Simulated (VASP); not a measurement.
# Re (P1) in VASP: single point with PBEsol

Aim: the single point of Re with PBEsol.

Everything below comes from runs of VASP 6.6.1. Logs are shortened: lines on timing, memory, paths and dates and some standing lists are left out, and cuts for length are marked.

## (1) The cell of the first run

The typed cell holds 4 atoms: a = 2.766 Å, b = 2.766 Å, c = 8.939 Å, α = 90.00°, β = 90.00°, γ = 120.00°.

## (2) Single point, PBEsol (atoms moved at random)

File INCAR:

```
ALGO     = Fast           # electronic algorithm
EDIFF    = 1E-6           # SCF threshold, eV
ENCUT    = 520            # plane-wave cutoff, eV
GGA      = PS             # functional
ISIF     = 2              # what is computed and relaxed
ISMEAR   = -1             # smearing method
LASPH    = True           # aspherical terms in the spheres
LCHARG   = False          # write CHGCAR
LREAL    = False          # projectors in reciprocal space
LWAVE    = False          # write WAVECAR
NBANDS   = 22             # bands
NELM     = 60             # most SCF steps
PREC     = Accurate       # precision mode
SIGMA    = 0.05           # smearing width, eV
```

File KPOINTS:

```
k-points
0
Gamma
  11 11 3
```

File POSCAR:

```
Re
1.0
    2.7663873939      0.0000000000      0.0000000000
   -1.3831936969      2.3957617598      0.0000000000
    0.0000000000      0.0000000000      8.9388451600
Re
4
Direct
    0.6778100000      0.3454280000      0.7477660000
   -0.0140870000     -0.0128950000      0.4987500000
    0.3338370000      0.6430070000      0.2487750000
    0.0118770000      0.0104420000     -0.0034560000
```

Potentials or basis: VASP PAW PBE potentials, release 64 (Re).

Launch:

```sh
$ cat potpaw_PBE.64/Re/POTCAR > POTCAR
$ mpirun -np 1 vasp_std > vasp.out
```

OUTCAR:

```text
EDIFF = 1E-6
   ENCUT = 520
   GGA = PS
   ISIF = 2
   ISMEAR = -1
   LASPH = True
   LREAL = False
   NELM = 60
   PREC = Accurate

 ion  position               nearest neighbor table
   1  0.678  0.345  0.748-   2 2.71   4 2.74   4 2.74   2 2.74   4 2.74   2 2.78
   2  0.986  0.987  0.499-   1 2.71   3 2.73   3 2.73   1 2.74   1 2.78   3 2.78
   3  0.334  0.643  0.249-   4 2.72   2 2.73   2 2.73   4 2.78   2 2.78   4 2.80
   4  0.012  0.010  0.997-   3 2.72   1 2.74   1 2.74   1 2.74   3 2.78   3 2.80

  LATTYP: Found a hexagonal cell.
 ALAT       =     2.7663873939
 C/A-ratio  =     3.2312340563

  Lattice vectors:

 A1 = (   2.7663873939,   0.0000000000,   0.0000000000)
 A2 = (  -1.3831936969,   2.3957617598,   0.0000000000)
 A3 = (   0.0000000000,   0.0000000000,   8.9388451600)

Analysis of symmetry for initial positions (statically):
=====================================================================
 Subroutine PRICEL returns:
 Original cell was already a primitive cell.

 Routine SETGRP: Setting up the symmetry group for a
 hexagonal supercell.

 Subroutine GETGRP returns: Found  1 space group operations
 (whereof  1 operations were pure point group operations)
 out of a pool of 24 trial point group operations.

The static configuration has the point symmetry C_1 .

Analysis of symmetry for dynamics (positions and initial velocities):
=====================================================================
 Subroutine PRICEL returns:
 Original cell was already a primitive cell.

 Routine SETGRP: Setting up the symmetry group for a
 hexagonal supercell.

 Subroutine GETGRP returns: Found  1 space group operations
 (whereof  1 operations were pure point group operations)
 out of a pool of 24 trial point group operations.

The dynamic configuration has the point symmetry C_1 .

 Subroutine INISYM returns: Found  1 space group operations
 (whereof  1 operations are pure point group operations),
 and found     1 'primitive' translations

----------------------------------------------------------------------------------------

                                     Primitive cell

  volume of cell :      59.2431

  direct lattice vectors                    reciprocal lattice vectors
     2.766387394  0.000000000  0.000000000     0.361482272  0.208701887  0.000000000
    -1.383193697  2.395761760  0.000000000     0.000000000  0.417403774  0.000000000
     0.000000000  0.000000000  8.938845160     0.000000000  0.000000000  0.111871274

  length of vectors
     2.766387394  2.766387394  8.938845160     0.417403774  0.417403774  0.111871274

  position of ions in fractional coordinates (direct lattice)
     0.677810000  0.345428000  0.747766000
     0.985913000  0.987105000  0.498750000
     0.333837000  0.643007000  0.248775000
     0.011877000  0.010442000  0.996544000

  ion indices of the primitive-cell ions
   primitive index   ion index
                 1           1
                 2           2
                 3           3
                 4           4

----------------------------------------------------------------------------------------

 KPOINTS: k-points

Automatic generation of k-mesh.
 Grid dimensions read from file:
 generate k-points for:   11   11    3

 Generating k-lattice:

  Cartesian coordinates                     Fractional coordinates (reciprocal lattice)
     0.032862025  0.018972899  0.000000000     0.090909091  0.000000000  0.000000000
     0.000000000  0.037945798  0.000000000     0.000000000  0.090909091  0.000000000
     0.000000000  0.000000000  0.037290425     0.000000000  0.000000000  0.333333333

  Length of vectors
     0.037945798  0.037945798  0.037290425

  Shift w.r.t. Gamma in fractional coordinates (k-lattice)
     0.000000000  0.000000000  0.000000000

 Subroutine IBZKPT returns following result:
 ===========================================

 Found    182 irreducible k-points:

 Following reciprocal coordinates:
            Coordinates               Weight
  0.000000  0.000000  0.000000      1.000000
  0.090909 -0.000000  0.000000      2.000000
  0.000000  0.090909  0.000000      2.000000
 -0.090909  0.090909  0.000000      2.000000
  0.181818  0.000000  0.000000      2.000000
  0.000000  0.181818  0.000000      2.000000
[... 16 lines left out ...]
 -0.181818  0.272727  0.000000      2.000000
  0.090909  0.181818  0.000000      2.000000
 [... further k-points ...]
   k-points           NKPTS =    182   k-points in BZ     NKDIM =    182   number of bands    NBANDS=     22
   number of dos      NEDOS =    301   number of ions     NIONS =      4
   total plane-waves  NPLWV =  40320
   dimension x,y,z NGX =    24 NGY =   24 NGZ =   70
   dimension x,y,z NGXF=    48 NGYF=   48 NGZF=  140
   ions per type =               4
   NGX,Y,Z   is equivalent  to a cutoff of  14.42, 14.42, 13.02 a.u.
   NGXF,Y,Z  is equivalent  to a cutoff of  28.85, 28.85, 26.04 a.u.
 SYSTEM =  unknown system
   PREC   = accura    normal or accurate (medium, high low for compatibility)
   ISTART =      0    job   : 0-new  1-cont  2-samecut
   ICHARG =      2    charge: 1-file 2-atom 10-const
   ISPIN  =      1    spin polarized calculation?
   LNONCOLLINEAR =      F non collinear calculations
   LSORBIT =      F    spin-orbit coupling
   LASPH  =      T    aspherical Exc in radial PAW
   ENCUT  =  520.0 eV  38.22 Ry    6.18 a.u.   5.14  5.14 16.62*2*pi/ulx,y,z
   NELM   =     60;   NELMIN=  2; NELMDL= -5     # of ELM steps
   EDIFF  = 0.1E-05   stopping-criterion for ELM
   LREAL  =      F    real-space projection
[... 7 lines left out ...]
   TEBEG  =    0.0;   TEEND  =   0.0 temperature during run
   PSTRESS=    0.0 pullay stress
   NELECT =      28.0000    total number of electrons
   NUPDOWN=      -1.0000    fix difference up-down
   EMIN   =  10.00;   EMAX   =-10.00  energy-range for DOS
   EFERMI =   0.00;   METHOD = LEGACY
   ISMEAR =    -1;   SIGMA  =   0.05  broadening in eV -4-tet -1-fermi 0-gaus
   EFERMI_NEDOS =   21; number of points for ismear=-14 and -15
   IALGO  =     68    algorithm
   IMIX   =      4    mixing-type and parameters
     AMIX     =   0.40;   BMIX     =  1.00
     AMIX_MAG =   1.60;   BMIX_MAG =  1.00
  volume/ion in A,a.u.               =      14.81        99.95
  Fermi-wavevector in a.u.,A,eV,Ry     =   1.275209  2.409796 22.125236  1.626159
  Thomas-Fermi vector in A             =   2.407934
   LORBIT       =      0    0 simple, 1 ext, 2 COOP (PROOUT), +10 PAW based schemes
   GGA     = PS    functional components
   LHFCALC =     F    Hartree Fock is set to
   AEXX    =    0.0000 exact exchange contribution
   IVDW    =     0    specifies the selected vdW correction
   LEPSILON=     F    determine dielectric tensor
   LRPA    =     F    only Hartree local field effects (RPA)
 non-spin polarized calculation
 RMM-DIIS sequential band-by-band and
  energy-cutoff  :      520.00
  volume of cell :       59.24
 maximum number of plane-waves:      1607
 NGX is ok and might be reduce to    24

 number of electron      28.0000000 magnetization

 Free energy of the ion-electron system (eV)
  ---------------------------------------------------
  ext. energy  EPLUGINS =         0.00000000
  ---------------------------------------------------
  free energy    TOTEN  =       -53.44092082 eV

  energy without entropy =      -53.41564899  energy(sigma->0) =      -53.42828490

 E-fermi :   7.7313     XC(G=0): -13.7828

 val. band max:        7.7294015634   @ k =   0.3636  -0.4545  -0.3333
 cond. band min:       7.7318197211   @ k =  -0.3636   0.4545  -0.3333
 fundamental gap:      0.0024181577
 Fermi energy:         7.7313042658

 k-point     1 :       0.0000    0.0000    0.0000
  band No.  band energies     occupation
      1      -2.2157      2.00000
      2       0.0891      2.00000
      3       0.1661      2.00000
      4       1.0628      2.00000
      5       5.1709      2.00000
      6       5.2892      2.00000
[... 14 lines left out ...]
     21      10.1747      0.00000
     22      10.2878      0.00000

 k-point     2 :       0.0909   -0.0000    0.0000
  band No.  band energies     occupation
      1      -1.8820      2.00000
      2       0.3992      2.00000
      3       0.4732      2.00000
      4       1.3796      2.00000
      5       4.7838      2.00000
      6       5.0661      2.00000
[... 14 lines left out ...]
     21      10.1378      0.00000
     22      10.3362      0.00000

 k-point     3 :       0.0000    0.0909    0.0000
  band No.  band energies     occupation
      1      -1.8810      2.00000
      2       0.4002      2.00000
      3       0.4741      2.00000
      4       1.3861      2.00000
      5       4.7705      2.00000
      6       5.0430      2.00000
[... 14 lines left out ...]
     21      10.2141      0.00000
     22      10.2798      0.00000

 k-point     4 :      -0.0909    0.0909    0.0000
  band No.  band energies     occupation
      1      -1.8823      2.00000
      2       0.3990      2.00000
      3       0.4728      2.00000
      4       1.3775      2.00000
      5       4.7893      2.00000
      6       5.0726      2.00000
[... 14 lines left out ...]
     21      10.1399      0.00000
     22      10.3212      0.00000

 k-point     5 :       0.1818    0.0000    0.0000
  band No.  band energies     occupation
      1      -0.9613      2.00000
      2       1.1466      2.00000
      3       1.2060      2.00000
      4       2.1536      2.00000
      5       4.1500      2.00000
      6       4.5575      2.00000
[... 417 lines left out ...]
 k-point    22 :      -0.2727    0.1818    0.0000
  band No.  band energies     occupation
      1      -0.1404      2.00000
      2       1.6647      2.00000
      3       1.7106      2.00000
      4       2.7150      2.00000
      5       3.9199      2.00000
      6       4.2055      2.00000
[... 14 lines left out ...]
     21      10.6577      0.00000
     22      10.8594      0.00000

 k-point    23 :      -0.1818    0.2727    0.0000
  band No.  band energies     occupation
      1      -0.1369      2.00000
      2       1.6667      2.00000
      3       1.7179      2.00000
      4       2.7177      2.00000
      5       3.9111      2.00000
      6       4.2422      2.00000
[... 14 lines left out ...]
     21      10.6511      0.00000
     22      10.8962      0.00000

 k-point    24 :       0.0909    0.1818    0.0000
  band No.  band energies     occupation
      1      -0.1243      2.00000
      2       1.6583      2.00000
      3       1.7049      2.00000
      4       2.7831      2.00000
      5       3.8626      2.00000
      6       4.2806      2.00000
[... 14 lines left out ...]
     21      10.6497      0.00000
     22      10.9657      0.00000

 [... further k-points ...]

------------------------ aborting loop because EDIFF is reached ----------------------------------------

  FORCE on cell =-STRESS in cart. coord.  units (eV):
  Direction    XX          YY          ZZ          XY          YZ          ZX
  --------------------------------------------------------------------------------------
  -------------------------------------------------------------------------------------
  Total       -2.7789194     -2.2110740     -2.4743442      0.0830009     -0.0230062      0.0146675
  in kB      -75.1533756    -59.7965073    -66.9164147      2.2446847     -0.6221827      0.3966684
  external PRESSURE =     -67.2887658 kB  Pullay stress =       0.0000000 kB

 VOLUME and BASIS-vectors are now :
 -----------------------------------------------------------------------------
  energy-cutoff  :      520.00
  volume of cell :       59.24
      direct lattice vectors                 reciprocal lattice vectors
     2.766387394  0.000000000  0.000000000     0.361482272  0.208701887  0.000000000
    -1.383193697  2.395761760  0.000000000     0.000000000  0.417403774  0.000000000
     0.000000000  0.000000000  8.938845160     0.000000000  0.000000000  0.111871274

 POSITION                                       TOTAL-FORCE (eV/Angst)
 -----------------------------------------------------------------------------------
      1.39729      0.82756      6.68416        -0.059339     -0.168067      0.072741
      1.36206      2.36487      4.45825         0.206026      0.088707     -0.176466
      0.03412      1.54049      2.22376        -0.158804      0.256379     -0.093624
      0.01841      0.02502      8.90795         0.012116     -0.177019      0.197349
 -----------------------------------------------------------------------------------
    total drift:                               -0.000008      0.000004     -0.000031

  FREE ENERGIE OF THE ION-ELECTRON SYSTEM (eV)
  ---------------------------------------------------
  free  energy   TOTEN  =       -53.4409208185 eV

  energy  without entropy=      -53.4156489911  energy(sigma->0) =      -53.42828490
```

Run time: 6.3 min. Hardware: 1 thread of Intel Xeon Platinum 8488C (Sapphire Rapids), shared host; peak memory 0.32 GiB.

Results:

| Quantity | Value |
| --- | --- |
| Free energy | -53.4409 eV |
| Pressure | -6.7 GPa |
| Largest force | 0.316 eV/Å |
| Band gap on the k mesh | zero (bands 14 and 15 overlap by 2.35 eV) |

Forces on the atoms (eV/Å):
```
Re  -0.059 -0.168  0.073
Re   0.206  0.089 -0.176
Re  -0.159  0.256 -0.094
Re   0.012 -0.177  0.197
```

Stress tensor (GPa, compression positive):
```
-7.52  0.22  0.04
 0.22 -5.98 -0.06
 0.04 -0.06 -6.69
```

Caveat: the cell differs from its parent crystal (atoms moved at random); the cell stands under tension; the PAW data sets were made with another functional, which shifts forces and pressure a little; spin-orbit coupling is left out, which moves the levels of the heavy elements.
